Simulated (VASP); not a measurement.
Wanted: the native input for a VASP 6.6.1 run.

```yaml
Task: single point
Functional: PBE
Potentials_or_basis: VASP PAW PBE potentials, release 64 (Mo_sv, S)
Cutoff: 500 eV
k_mesh: 6 × 6 × 2
Occupations: gaussian, width 0.01 eV
Spin: no spin polarisation
Dipole_correction: no
Further_INCAR_settings: ALGO = Normal; EDIFF = 1e-06; NBANDS = 35
```

The structure of MoS2 lies in POSCAR:

```
MoS2
1.0
    3.1610000000      0.0000000000      0.0000000000
   -1.5805000000      2.7375063014      0.0000000000
    0.0000000000      0.0000000000     12.2950000000
Mo S
2 4
Direct
    0.3333333333      0.6666666667      0.2500000000
    0.6666666667      0.3333333333      0.7500000000
    0.3333333333      0.6666666667      0.6227855469
    0.6666666667      0.3333333333      0.1227855469
    0.3333333333      0.6666666667      0.8772144531
    0.6666666667      0.3333333333      0.3772144531
```

The input as run:

INCAR

```
SYSTEM = MoS2
  PREC = Accurate
  ENCUT = 500
  EDIFF = 1E-6
  ISMEAR = 0
  SIGMA = 0.01
  LREAL = .False.
  LASPH = .True.
  NELM = 120
  ALGO = Normal
  ISIF = 2
  LWAVE = .False.
  LCHARG = .True.
  GGA = PE
  LELF = .True.
  LVHAR = .True.
  NBANDS = 35
  GGA_COMPAT = .False.
```

KPOINTS

```
Automatic mesh
0
Gamma
  6 6 2
  0 0 0
```

Potentials or basis: VASP PAW PBE potentials, release 64 (Mo_sv, S).

Run with:

```console
$ cat potpaw_PBE.64/Mo_sv/POTCAR potpaw_PBE.64/S/POTCAR > POTCAR
$ mpirun -np 1 vasp_std > vasp.out
```

It gave:

```yaml
Pressure: 2.7 GPa
Largest_force: 0.009 eV/Å
Band_gap_on_the_k_mesh: 0.89 eV (least direct gap 1.68 eV)
```

Caveat: this functional lacks dispersion, which binds layers or chains, so the pressure and a relaxed spacing across them are unreliable.

It took 63 s on 1 thread of Intel Xeon 8481C, with other jobs on the host, peak memory 0.23 GiB.
